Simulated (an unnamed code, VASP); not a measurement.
# Two plane-wave programs on MgF2

```
Mg F
1.0
    -3.09088   -0.00221   -0.00003
     1.54729    2.54304   -2.15254
    -0.00375   -5.07802   -4.29824
Mg F
2 4
Direct
  0.32309 0.64616 0.82306
  0.82309 0.64618 0.32306
  0.26358 0.52757 0.50639
  0.76360 0.52758 0.00639
  0.00659 0.01279 0.76382
  0.50659 0.01279 0.26382
```

Change from the starting cell: cell x2, atoms moved at random (sigma 0.15 Å) and cell strained at random (1.5 %), then relaxed without symmetry.

Alike in both runs: functional PBE; k mesh 6 × 6 × 2; occupations gaussian, width 0.1 eV; no spin polarisation.

The unnamed code relaxed the structure, and its values are those at the end. VASP's run is a single point on that final structure, the one shown.

|  | VASP | unnamed code |
| --- | --- | --- |
| version | VASP 6.6.1 | unnamed code |
| potentials or method | VASP PAW PBE potentials, release 64 (Mg, F), cutoff 600 eV | scalar-relativistic, plane waves, PAW |
| valence electrons in the cell | 32 | 48 |

The unnamed code gave:

```
gap on the k mesh at the Fermi level (eV) : 5.77
least direct gap on the mesh (eV)         : 6.37
pressure (GPa)                            : 0.0
rms of the force components (eV/Å)        : 0.000
```

Q: Which values does VASP return?

A: gap on the k mesh at the Fermi level (eV): 5.72; least direct gap on the mesh (eV): 6.33; pressure (GPa): -0.9; rms of the force components (eV/Å): 0.009.

With one functional, cell and mesh, what is left measures potentials, basis and numerics. VASP's potentials hold 32 valence electrons a cell and the unnamed code's 48, so a difference there can come from the potentials and not from the codes.

The k mesh is coarse, so the values compare programs but aren't converged.

Time and hardware:

- unnamed code: 55 s of wall time on 1 thread of an Arm Neoverse V2, started by `dft run input.yaml --threads 1 --pin off --max-ram 2560MiB --backend cpu --events-out ev --progress --plain --runs-dir out`.

Each run was timed once on a shared host, so it is rough. The unnamed code's time covers its whole relaxation, of 10 steps. The unnamed code was a development build.
